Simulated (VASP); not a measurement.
# Nb16H (a cell with a defect) in VASP: a series of runs

Runs on Nb16H (a cell with a defect). Level: PBE. Tasks: single point.

Program: VASP 6.6.1. These are calculated values, not measurements. Logs are shortened: lines on timing, memory, paths and dates and some standing lists are left out, and cuts for length are marked.

## Step 1: The cell of the first run

The cell holds a defect, 17 atoms: a = 6.600 Å, b = 6.600 Å, c = 6.600 Å, α = 90.00°, β = 90.00°, γ = 90.00°.

## Step 2: Single point, PBE

The input, INCAR:

```
ALGO = Normal ; EDIFF = 1E-6
ENCUT = 520 ; GGA = PE
ISIF = 2 ; ISMEAR = 0
LASPH = T ; LCHARG = T
LELF = T ; LREAL = Auto
LVHAR = T ; LWAVE = F
NBANDS = 118 ; NELM = 60
PREC = Accurate ; SIGMA = 0.1
```

The input, KPOINTS:

```
k-points
0
Gamma
  3 3 3
```

The input, POSCAR:

```
Nb16H
1.0
    6.6000000000      0.0000000000      0.0000000000
    0.0000000000      6.6000000000      0.0000000000
    0.0000000000      0.0000000000      6.6000000000
Nb H
16 1
Direct
    0.0016516243      0.0004914130     -0.0001585099
    0.5022854283      0.0004585192     -0.0001571206
    0.0016534650      0.5006822641     -0.0001533888
   -0.0057255396      0.0070423817      0.4998485675
    0.2482065983      0.2505998480      0.2499814568
    0.5023595171      0.5006430430     -0.0001555679
    0.4998538018      0.0015923946      0.4998325403
    0.7475598060      0.2506027977      0.2499754786
   -0.0056772109      0.4942894550      0.4998556422
    0.2555735487      0.7505484760      0.2434356042
    0.2482060724      0.2505938561      0.7497093427
    0.4999385695      0.4995932092      0.4998354270
    0.7499561480      0.7506353444      0.2488065397
    0.7475434964      0.2505999511      0.7497322884
    0.2555685919      0.7505427424      0.7562221409
    0.7499367263      0.7506333115      0.7508795380
    0.1248059567      0.7507668929      0.4998231210
```

Potentials or basis: VASP PAW PBE potentials, release 64 (Nb_sv, H).

The run is started by

```bash
cat potpaw_PBE.64/Nb_sv/POTCAR potpaw_PBE.64/H/POTCAR > POTCAR
mpirun -np 1 vasp_std > vasp.out
```

OUTCAR:

```text
EDIFF = 1E-6
   ENCUT = 520
   GGA = PE
   ISIF = 2
   ISMEAR = 0
   LASPH = T
   LREAL = Auto
   NELM = 60
   PREC = Accurate

 ion  position               nearest neighbor table
   1  0.002  0.000  1.000-  11 2.85   5 2.85  10 2.85  15 2.85  13 2.86  16 2.86  14 2.87   8 2.87

   2  0.502  0.000  1.000-  10 2.82  15 2.82  14 2.84   8 2.84  16 2.84  13 2.84  11 2.87   5 2.87

   3  0.002  0.501  1.000-   5 2.85  11 2.85  10 2.85  15 2.85  13 2.86  16 2.86   8 2.87  14 2.87
[... 23 lines left out ...]
  15  0.256  0.751  0.756-  17 1.90   2 2.82   6 2.82   3 2.85   1 2.85  12 2.86   7 2.87   9 2.95
                             4 2.95
  16  0.750  0.751  0.751-   2 2.84   6 2.84   1 2.86   3 2.86   9 2.87   4 2.87  12 2.87   7 2.87

  17  0.125  0.751  0.500-   4 1.90   9 1.90  10 1.90  15 1.90

  LATTYP: Found a simple cubic cell.
 ALAT       =     6.6000000000

  Lattice vectors:

 A1 = (   6.6000000000,   0.0000000000,   0.0000000000)
 A2 = (   0.0000000000,   6.6000000000,   0.0000000000)
 A3 = (   0.0000000000,   0.0000000000,   6.6000000000)

Analysis of symmetry for initial positions (statically):
=====================================================================
 Subroutine PRICEL returns:
 Original cell was already a primitive cell.

 Routine SETGRP: Setting up the symmetry group for a
 simple cubic supercell.

 Subroutine GETGRP returns: Found  1 space group operations
 (whereof  1 operations were pure point group operations)
 out of a pool of 48 trial point group operations.

The static configuration has the point symmetry C_1 .

Analysis of symmetry for dynamics (positions and initial velocities):
=====================================================================
 Subroutine PRICEL returns:
 Original cell was already a primitive cell.

 Routine SETGRP: Setting up the symmetry group for a
 simple cubic supercell.

 Subroutine GETGRP returns: Found  1 space group operations
 (whereof  1 operations were pure point group operations)
 out of a pool of 48 trial point group operations.

The dynamic configuration has the point symmetry C_1 .

 Subroutine INISYM returns: Found  1 space group operations
 (whereof  1 operations are pure point group operations),
 and found     1 'primitive' translations

----------------------------------------------------------------------------------------

[... 116 lines left out ...]
   NFREE  =      0    steps in history (QN), initial steepest desc. (CG)
   ISIF   =      2    stress and relaxation
   ISYM   =      2    0-nonsym 1-usesym 2-fastsym
   POTIM  = 0.5000    time-step for ionic-motion
   TEBEG  =    0.0;   TEEND  =   0.0 temperature during run
   PSTRESS=    0.0 pullay stress
   NELECT =     209.0000    total number of electrons
   NUPDOWN=      -1.0000    fix difference up-down
   EMIN   =  10.00;   EMAX   =-10.00  energy-range for DOS
   EFERMI =   0.00;   METHOD = LEGACY
   ISMEAR =     0;   SIGMA  =   0.10  broadening in eV -4-tet -1-fermi 0-gaus
   EFERMI_NEDOS =   21; number of points for ismear=-14 and -15
   IALGO  =     38    algorithm
   IMIX   =      4    mixing-type and parameters
     AMIX     =   0.40;   BMIX     =  1.00
     AMIX_MAG =   1.60;   BMIX_MAG =  1.00
  volume/ion in A,a.u.               =      16.91       114.12
  Fermi-wavevector in a.u.,A,eV,Ry     =   1.472018  2.781710 29.481589  2.166836
  Thomas-Fermi vector in A             =   2.587083
   LORBIT       =      0    0 simple, 1 ext, 2 COOP (PROOUT), +10 PAW based schemes
   GGA     = PE    functional components
   LHFCALC =     F    Hartree Fock is set to
   AEXX    =    0.0000 exact exchange contribution
   IVDW    =     0    specifies the selected vdW correction
   LEPSILON=     F    determine dielectric tensor
   LRPA    =     F    only Hartree local field effects (RPA)
 non-spin polarized calculation
 Gauss-broadening in eV      SIGMA  =   0.10
  energy-cutoff  :      520.00
  volume of cell :      287.50
 maximum number of plane-waves:      7809
 NGX is ok and might be reduce to    50

 number of electron     209.0000019 magnetization

 Free energy of the ion-electron system (eV)
  ---------------------------------------------------
  ext. energy  EPLUGINS =         0.00000000
  ---------------------------------------------------
  free energy    TOTEN  =      -167.50001448 eV

  energy without entropy =     -167.44558825  energy(sigma->0) =     -167.47280137

 E-fermi :  11.2532     XC(G=0): -12.5426

 val. band max:       11.2279877213   @ k =   0.3333   0.0000   0.0000
 cond. band min:      11.2811120614   @ k =  -0.3333   0.3333   0.0000
 fundamental gap:      0.0531243401
 Fermi energy:        11.2532319516

 k-point     1 :       0.0000    0.0000    0.0000
  band No.  band energies     occupation
      1     -43.0803      2.00000
      2     -42.8938      2.00000
      3     -42.8793      2.00000
      4     -42.8791      2.00000
      5     -42.8589      2.00000
      6     -42.8463      2.00000
[... 1655 lines left out ...]
    115      13.6681      0.00000
    116      13.7219      0.00000
 [bands above 116 left out]

------------------------ aborting loop because EDIFF is reached ----------------------------------------

  FORCE on cell =-STRESS in cart. coord.  units (eV):
  Direction    XX          YY          ZZ          XY          YZ          ZX
  --------------------------------------------------------------------------------------
  -------------------------------------------------------------------------------------
  Total        3.4941851      4.1305123      4.1166884     -0.0062614      0.0004475      0.0002642
  in kB       19.4726333     23.0188008     22.9417620     -0.0348938      0.0024936      0.0014724
  external PRESSURE =      21.8110654 kB  Pullay stress =       0.0000000 kB

 VOLUME and BASIS-vectors are now :
 -----------------------------------------------------------------------------
  energy-cutoff  :      520.00
  volume of cell :      287.50
      direct lattice vectors                 reciprocal lattice vectors
     6.600000000  0.000000000  0.000000000     0.151515152  0.000000000  0.000000000
     0.000000000  6.600000000  0.000000000     0.000000000  0.151515152  0.000000000
     0.000000000  0.000000000  6.600000000     0.000000000  0.000000000  0.151515152

 POSITION                                       TOTAL-FORCE (eV/Angst)
 -----------------------------------------------------------------------------------
      0.01090      0.00324      6.59895         0.001071      0.005959      0.000152
      3.31508      0.00303      6.59896         0.001813      0.002461     -0.000299
      0.01091      3.30450      6.59899         0.002919     -0.005090     -0.000028
      6.56221      0.04648      3.29900        -0.003702      0.001704      0.000012
      1.63816      1.65396      1.64988        -0.000766     -0.001000     -0.008629
      3.31557      3.30424      6.59897        -0.001118     -0.000440     -0.000058
[... 9 lines left out ...]
      4.94958      4.95418      4.95580         0.001834     -0.002261     -0.005974
      0.82372      4.95506      3.29883         0.003588     -0.004270      0.000168
 -----------------------------------------------------------------------------------
    total drift:                                0.007879     -0.000699      0.000433

  FREE ENERGIE OF THE ION-ELECTRON SYSTEM (eV)
  ---------------------------------------------------
  free  energy   TOTEN  =      -167.5000144823 eV

  energy  without entropy=     -167.4455882488  energy(sigma->0) =     -167.47280137
```

OSZICAR:

```text
N       E                     dE             d eps       ncg     rms          rms(c)
DAV:   1     0.314667588219E+04    0.31467E+04   -0.11462E+05  3304   0.188E+03
DAV:   2     0.128383813573E+03   -0.30183E+04   -0.29681E+04  3700   0.828E+02
DAV:   3    -0.143575564285E+03   -0.27196E+03   -0.26295E+03  5208   0.172E+02
DAV:   4    -0.172094829767E+03   -0.28519E+02   -0.27137E+02  5664   0.496E+01
DAV:   5    -0.174251165304E+03   -0.21563E+01   -0.20756E+01  5480   0.137E+01    0.293E+01
DAV:   6    -0.168050225602E+03    0.62009E+01   -0.14546E+01  4664   0.164E+01    0.100E+01
DAV:   7    -0.167398250379E+03    0.65198E+00   -0.62008E+00  4952   0.102E+01    0.417E+00
DAV:   8    -0.167434608503E+03   -0.36358E-01   -0.11080E+00  4960   0.454E+00    0.361E+00
DAV:   9    -0.167502656901E+03   -0.68048E-01   -0.34691E-01  5248   0.293E+00    0.778E-01
DAV:  10    -0.167507558205E+03   -0.49013E-02   -0.19856E-01  5400   0.226E+00    0.497E-01
DAV:  11    -0.167499656840E+03    0.79014E-02   -0.46693E-02  4960   0.108E+00    0.133E-01
DAV:  12    -0.167500093350E+03   -0.43651E-03   -0.62765E-03  5608   0.277E-01    0.984E-02
DAV:  13    -0.167500063817E+03    0.29534E-04   -0.64502E-04  5312   0.128E-01    0.489E-02
DAV:  14    -0.167500028795E+03    0.35022E-04   -0.18249E-04  5248   0.692E-02    0.283E-02
DAV:  15    -0.167500018618E+03    0.10177E-04   -0.42044E-05  5288   0.297E-02    0.121E-02
DAV:  16    -0.167500016229E+03    0.23886E-05   -0.66497E-06  3528   0.135E-02    0.577E-03
DAV:  17    -0.167500014979E+03    0.12502E-05   -0.12391E-06  2272   0.719E-03    0.326E-03
DAV:  18    -0.167500014482E+03    0.49678E-06   -0.72546E-07  2168   0.463E-03
   1 F= -.16750001E+03 E0= -.16747280E+03  d E =-.544262E-01
```

Wall time 20 min (1 thread of AMD EPYC 7R43 (Zen 3), shared host); peak memory 0.48 GiB.

Results:

* Free energy: -167.5000 eV
* Pressure: 2.2 GPa
* Largest force: 0.009 eV/Å
* Band gap on the k mesh: zero (an odd number of electrons rules out a gap without spin polarisation)

Forces in eV/Å, atoms in the order of the input:
```
Nb   0.001  0.006  0.000
Nb   0.002  0.002  0.000
Nb   0.003 -0.005  0.000
Nb  -0.004  0.002  0.000
Nb  -0.001 -0.001 -0.009
Nb  -0.001  0.000  0.000
Nb   0.001 -0.001  0.001
Nb  -0.001  0.001 -0.004
Nb  -0.005 -0.003 -0.001
Nb   0.000  0.002  0.002
Nb  -0.001  0.000  0.008
Nb  -0.003  0.003  0.000
Nb   0.001 -0.002  0.006
Nb   0.000  0.001  0.003
Nb   0.000  0.003 -0.002
Nb   0.002 -0.002 -0.006
H    0.004 -0.004  0.000
```

## Step 3: Single point, PBE

The input, INCAR:

```
SYSTEM = Nb16H
PREC     = Accurate       ! precision mode
ENCUT    = 520            ! plane-wave cutoff, eV
EDIFF    = 1E-7           ! SCF threshold, eV
ISMEAR   = 0              ! smearing method
SIGMA    = 0.1            ! smearing width, eV
LREAL    = Auto         
LASPH    = .TRUE.         ! aspherical terms in the spheres
NELM     = 100            ! most SCF steps
ALGO     = Normal         ! electronic algorithm
ISIF     = 2              ! what is computed and relaxed
LWAVE    = .FALSE.        ! write WAVECAR
LCHARG   = .FALSE.        ! write CHGCAR
GGA      = PE             ! functional
NBANDS   = 118            ! bands
```

The input, KPOINTS:

```
regular mesh
0
G
  3 3 3
  0 0 0
```

The input, POSCAR:

```
Nb16H
1.0
    6.6000000000      0.0000000000      0.0000000000
    0.0000000000      6.6000000000      0.0000000000
    0.0000000000      0.0000000000      6.6000000000
Nb H
16 1
Direct
    0.0016516667      0.0004913636     -0.0001584848
    0.5022854545      0.0004584848     -0.0001571212
    0.0016534848      0.5006822727     -0.0001533333
   -0.0057256061      0.0070424242      0.4998486364
    0.2482066667      0.2505998485      0.2499815152
    0.5023595455      0.5006430303     -0.0001556061
    0.4998537879      0.0015924242      0.4998325758
    0.7475598485      0.2506027273      0.2499754545
   -0.0056772727      0.4942893939      0.4998556061
    0.2555734848      0.7505484848      0.2434356061
    0.2482060606      0.2505937879      0.7497093939
    0.4999386364      0.4995931818      0.4998354545
    0.7499562121      0.7506353030      0.2488065152
    0.7475434848      0.2506000000      0.7497322727
    0.2555686364      0.7505427273      0.7562221212
    0.7499366667      0.7506333333      0.7508795455
    0.1248059091      0.7507668182      0.4998231818
```

Potentials or basis: VASP PAW PBE potentials, release 64 (Nb_sv, H).

The run is started by

```bash
cat potpaw_PBE.64/Nb_sv/POTCAR potpaw_PBE.64/H/POTCAR > POTCAR
mpirun -np 1 vasp_std > vasp.out
```

Run time: 22 min. Hardware: 1 thread of Intel Xeon Platinum 8259CL at 2.50GHz (Skylake/Cascade Lake), shared host; peak memory 0.53 GiB.

Results (log left out):

```yaml
Free_energy: -167.5000 eV
Pressure: 2.2 GPa
Largest_force: 0.009 eV/Å
Band_gap_on_the_k_mesh: zero (an odd number of electrons rules out a gap without spin polarisation)
```

Forces on the atoms (eV/Å):
```
Nb   0.001  0.006  0.000
Nb   0.002  0.003  0.000
Nb   0.003 -0.005  0.000
Nb  -0.004  0.002  0.000
Nb  -0.001 -0.001 -0.008
Nb  -0.001 -0.001  0.000
Nb   0.001 -0.001  0.001
Nb  -0.001  0.001 -0.004
Nb  -0.004 -0.003 -0.001
Nb   0.000  0.002  0.003
Nb  -0.001  0.000  0.008
Nb  -0.003  0.003  0.000
Nb   0.001 -0.002  0.006
Nb   0.000  0.001  0.003
Nb   0.000  0.003 -0.002
Nb   0.002 -0.002 -0.006
H    0.004 -0.004  0.000
```

Stress tensor (GPa, compression positive):
```
1.95 0.00 0.00
0.00 2.30 0.00
0.00 0.00 2.29
```

Levels at points of the mesh, in eV from the Fermi level:
| k point | band 100 | band 101 | band 102 | band 103 | band 104 | band 105 | band 106 | band 107 |
| --- | --- | --- | --- | --- | --- | --- | --- | --- |
| (0.00, 0.00, 0.00) | 0.37 | 0.65 | 0.87 | 0.90 | 0.90 | 0.93 | 0.93 | 0.95 |

The gap in the log of VASP goes by the Fermi energy; the results here count the filled bands.